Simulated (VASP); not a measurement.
## Mg8F15 (a cell with a defect): single point with PBE

System: Mg8F15 (a cell with a defect).

```
Mg F
1.0
     0.00000    4.76150    4.76150
     4.76150    0.00000    4.76150
     4.76150    4.76150    0.00000
Mg F
8 15
Cartesian
  0.0079 0.0079 0.0079
  4.7944 4.7944 4.7944
  2.4172 0.0552 2.3182
  2.3772 4.7620 2.4039
  2.3182 2.4172 0.0552
  2.4039 2.3772 4.7620
  0.0552 2.3182 2.4172
  4.7620 2.4039 2.3772
  6.3614 6.3614 6.3614
  5.4941 7.8775 4.0624
  5.4625 3.1442 4.0150
  4.0624 5.4941 7.8775
  4.0150 5.4625 3.1442
  7.8775 4.0624 5.4941
  3.1442 4.0150 5.4625
  3.0594 3.0594 3.0594
  7.8712 7.8712 7.8712
  3.9575 6.4042 5.5315
  4.0403 1.6446 5.5251
  5.5315 3.9575 6.4042
  5.5251 4.0403 1.6446
  6.4042 5.5315 3.9575
  1.6446 5.5251 4.0403
```

This cell differs from its parent crystal: atoms taken out, then relaxed in part.

```json
{
  "Program": "VASP 6.6.1",
  "Task": "single point",
  "Functional": "PBE",
  "Potentials or basis": "VASP PAW PBE potentials, release 64 (Mg, F)",
  "Cutoff": "520 eV",
  "k mesh": "4 × 4 × 4",
  "Occupations": "fermi-dirac, width 0.01 eV",
  "Spin": "collinear spin",
  "Starting moments": "[0.0, 0.0, 0.5, 0.0, 0.5, 0.0, 0.5, 0.0, 0.0, 0.0, 0.0, 0.0, 0.0, 0.0, 0.0, 0.0, 0.0, 0.0, 0.0, 0.0, 0.0, 0.0, 0.0] μB"
}
```

| Property | Result |
| --- | --- |
| Pressure | 19.4 GPa |
| Largest force | 0.032 eV/Å |
| Band gap on the k mesh | 0.85 eV |
| Net moment | 1.00 μB per cell |
| Site moments | Mg +0.00, +0.04 (each value once); F +0.00, +0.01, +0.02 (each value once) μB |
| Valence electrons inside the program's atomic spheres | Mg 0.42, 0.41, 0.39 (each value once); F 6.20, 6.19, 6.17 (each value once) |

Forces on the atoms (eV/Å):
```
Mg   0.001  0.001  0.001
Mg  -0.009 -0.009 -0.009
Mg   0.002 -0.029  0.013
Mg  -0.001  0.008 -0.015
Mg   0.013  0.002 -0.029
Mg  -0.015 -0.001  0.008
Mg  -0.029  0.013  0.002
Mg   0.008 -0.015 -0.001
F    0.001  0.001  0.001
F    0.004 -0.005 -0.006
F    0.002  0.012  0.006
F   -0.006  0.004 -0.005
F    0.006  0.002  0.012
F   -0.005 -0.006  0.004
F    0.012  0.006  0.002
F   -0.003 -0.003 -0.003
F    0.001  0.001  0.001
F   -0.015  0.003  0.007
F    0.019 -0.005  0.008
F    0.007 -0.015  0.003
F    0.008  0.019 -0.005
F    0.003  0.007 -0.015
F   -0.005  0.008  0.019
```

Stress tensor (GPa, compression positive):
```
19.38  0.38  0.38
 0.38 19.38  0.38
 0.38  0.38 19.38
```

Levels at points of the mesh, in eV from the valence-band top:
Spin up:
```
           k point  band 57  band 58  band 59  band 60  band 61  band 62  band 63  band 64  band 65  band 66
(0.00, 0.00, 0.00)    -6.19    -5.72    -5.69    -5.69    -0.54     3.58     5.44     5.44     5.82     7.33
(0.50, 0.00, 0.00)    -5.98    -5.87    -5.85    -5.73    -0.08     3.59     5.14     5.32     5.75     6.67
(0.50, 0.50, 0.50)    -5.97    -5.86    -5.80    -5.80    -0.05     3.67     5.13     5.37     5.37     6.94
(0.50, 0.50, 0.00)    -5.96    -5.90    -5.82    -5.71    -0.01     4.01     4.98     5.11     5.24     6.27
```
Spin down:
| k point | band 56 | band 57 | band 58 | band 59 | band 60 | band 61 | band 62 | band 63 | band 64 | band 65 |
| --- | --- | --- | --- | --- | --- | --- | --- | --- | --- | --- |
| (0.00, 0.00, 0.00) | -6.20 | -6.17 | -5.71 | -5.67 | -5.67 | 0.85 | 4.29 | 6.12 | 6.12 | 6.32 |
| (0.50, 0.00, 0.00) | -5.97 | -5.96 | -5.85 | -5.83 | -5.73 | 1.69 | 3.77 | 5.40 | 5.94 | 6.25 |
| (0.50, 0.50, 0.50) | -5.95 | -5.95 | -5.85 | -5.79 | -5.79 | 1.72 | 3.81 | 5.39 | 5.98 | 5.98 |
| (0.50, 0.50, 0.00) | -5.98 | -5.94 | -5.89 | -5.80 | -5.70 | 1.83 | 4.23 | 5.23 | 5.46 | 5.59 |

Wall time 8.8 min on 1 thread of Intel(R) Xeon(R) 6975P-C (Granite Rapids), with other jobs on the host, peak memory 0.61 GiB.

Caveat: the cell differs from its parent crystal (atoms taken out, then relaxed in part).
